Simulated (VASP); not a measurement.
Set up this calculation in VASP 6.6.1, as the native input.

```
Task                   : single point
Functional             : PBE
Potentials or basis    : VASP PAW PBE potentials, release 64 (Cd)
Cutoff                 : 520 eV
k mesh                 : 12 × 12 × 6
Occupations            : gaussian, width 0.3 eV
Spin                   : no spin polarisation
Dipole correction      : no
Further INCAR settings : ALGO = Normal; EDIFF = 1e-07; NBANDS = 19
```

The structure of Cd lies in POSCAR:

```
Cd
1.0
    3.0007103730      0.0000000000      0.0000000000
   -1.5003551865      2.5986914124      0.0000000000
    0.0000000000      0.0000000000      5.9261569577
Cd
2
Direct
    0.3333333333      0.6666666667      0.2500000000
    0.6666666667      0.3333333333      0.7500000000
```

The input as run:

INCAR

```
  PREC = Accurate
  ENCUT = 520
  EDIFF = 1E-7
  ISMEAR = 0
  SIGMA = 0.3
  LREAL = F
  LASPH = T
  NELM = 100
  ALGO = Normal
  ISIF = 2
  LWAVE = F
  LCHARG = F
  GGA = PE
  NBANDS = 19
```

KPOINTS

```
Automatic mesh
0
Gamma
  12 12 6
```

Potentials or basis: VASP PAW PBE potentials, release 64 (Cd).

Command:

```console
$ cat potpaw_PBE.64/Cd/POTCAR > POTCAR
$ mpirun -np 1 vasp_std > vasp.out
```

Results of the run:

```
Pressure               : 0.3 GPa
Band gap on the k mesh : zero (bands 12 and 13 overlap by 4.11 eV)
```

Caveat: so wide a smearing shifts energies and pressures.

It took 38 s on 1 thread of Intel(R) Xeon(R) Platinum 8259CL CPU @ 2.50GHz (Skylake/Cascade Lake), with other jobs on the host, peak memory 0.2 GiB.
